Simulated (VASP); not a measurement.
# Cs7CrSn8I24 (a cell with a defect): single point with PBEsol

The system is Cs7CrSn8I24 (a cell with a defect).

```
Cs Cr Sn I
1.0
    12.31446    0.00000    0.00000
     0.00000   12.31446    0.00000
     0.00000    0.00000   12.31446
Cs Cr Sn I
7 1 8 24
Cartesian
  0.0302 0.1426 12.1704
  12.2229 12.1286 6.4504
  12.1253 6.2858 12.1156
  12.2243 6.1922 6.4407
  6.1670 0.0831 12.2248
  6.4556 0.2018 6.5452
  6.1865 6.3681 11.9621
  4.5083 5.2769 3.7342
  3.1350 2.8166 3.0356
  3.2325 3.2205 9.1650
  3.0643 9.1647 3.2229
  3.0927 9.3343 9.3264
  9.4328 3.0760 3.1591
  9.3588 3.1393 9.2976
  9.2973 9.2334 3.1870
  9.2242 9.2801 9.3377
  2.9638 2.8331 12.3066
  3.6743 3.7329 6.0790
  3.3219 9.5313 0.1148
  2.6244 9.1083 6.2640
  9.6853 3.1288 0.0680
  9.2512 2.9950 6.2278
  8.9633 9.1963 0.1176
  9.4269 9.3798 6.2659
  0.1364 2.3505 3.4020
  0.1351 3.1018 9.0197
  12.1849 9.8871 2.9164
  12.3100 9.3880 9.5875
  6.3201 3.5624 2.6541
  6.2807 3.0881 9.6035
  5.7933 7.7556 3.4854
  6.1602 9.3834 9.1853
  3.9952 12.2092 3.4361
  3.1595 0.1199 8.9538
  2.0703 6.2039 3.0109
  2.9806 6.2607 9.6415
  8.6761 0.0170 3.1065
  9.2937 0.0531 9.4153
  9.9578 6.1666 3.1715
  9.3610 6.2104 9.3247
```

```yaml
Program: VASP 6.6.1
Task: single point
Functional: PBEsol
Potentials_or_basis: VASP PAW PBE potentials, release 64 (Cs_sv, Cr_pv, Sn_d, I)
Cutoff: 520 eV
k_mesh: 1 × 1 × 1, shifted
Occupations: fermi-dirac, width 0.05 eV
Spin: collinear spin, ferromagnetic start
```

```json
{"Pressure": "-0.5 GPa", "Largest force": "0.028 eV/Å", "Band gap on the k mesh": "0.71 eV", "Net moment": "5.00 μB per cell", "Site moments": "Cs +0.00; Cr +3.95; Sn +0.10, +0.03, +0.02, +0.00, +0.01 (each value once); I +0.01, +0.00, -0.00, +0.03 (each value once) μB", "Valence electrons inside the program's atomic spheres": "Cs 6.55, 6.56 (each value once); Cr 10.56; Sn 12.06, 12.03, 12.01, 12.04, 12.02, 12.05 (each value once); I 4.29, 4.28, 4.30 (each value once)"}
```

Forces on the atoms (eV/Å):
```
Cs   0.000  0.005 -0.004
Cs   0.000  0.007  0.008
Cs   0.001  0.000  0.001
Cs  -0.003 -0.004  0.003
Cs  -0.003  0.001 -0.004
Cs  -0.005  0.004  0.003
Cs   0.000  0.000 -0.001
Cr   0.015  0.014  0.000
Sn  -0.003  0.026  0.003
Sn  -0.019 -0.010  0.010
Sn   0.012 -0.011  0.007
Sn   0.007 -0.007 -0.012
Sn   0.003  0.011  0.010
Sn   0.017  0.003  0.001
Sn   0.016 -0.018  0.002
Sn   0.009  0.010 -0.003
I   -0.005 -0.012 -0.006
I    0.000  0.000  0.011
I   -0.012 -0.007  0.017
I    0.004  0.008 -0.015
I   -0.004 -0.014  0.016
I   -0.002  0.004 -0.008
I   -0.013 -0.002 -0.007
I    0.007 -0.006  0.004
I   -0.011 -0.001 -0.006
I   -0.010  0.001 -0.009
I    0.005  0.003  0.001
I    0.008  0.000 -0.001
I   -0.001  0.003 -0.011
I    0.014  0.008 -0.009
I    0.001  0.016  0.005
I   -0.006  0.000  0.010
I   -0.002 -0.007 -0.003
I    0.001 -0.007  0.002
I   -0.017 -0.021 -0.005
I    0.002  0.012 -0.008
I    0.004 -0.014  0.000
I    0.004 -0.005  0.000
I   -0.007  0.008  0.000
I   -0.006  0.000 -0.003
```

Stress tensor (GPa, compression positive):
```
-0.44  0.00  0.06
 0.00 -0.56  0.07
 0.06  0.07 -0.39
```

Levels at points of the mesh, in eV from the valence-band top:
Spin up:
| k point | band 176 | band 177 | band 178 | band 179 | band 180 | band 181 | band 182 | band 183 | band 184 | band 185 |
| --- | --- | --- | --- | --- | --- | --- | --- | --- | --- | --- |
| (0.25, 0.25, 0.25) | -0.66 | -0.59 | -0.50 | -0.36 | -0.02 | 1.05 | 1.07 | 1.20 | 1.25 | 1.31 |
Spin down:
```tsv
k point	band 173	band 174	band 175	band 176	band 177	band 178
(0.25, 0.25, 0.25)	-1.44	-1.36	-1.13	0.77	1.05	1.09
```

Wall time 8.5 min on 1 × NVIDIA H100 80GB with 1 thread of AMD EPYC 7R13 Processor (Zen 3), on a shared host, peak memory 3.6 GiB.

Caveat: the PAW data sets were made with another functional, which shifts forces and pressure a little; spin-orbit coupling is left out, which moves the levels of the heavy elements.
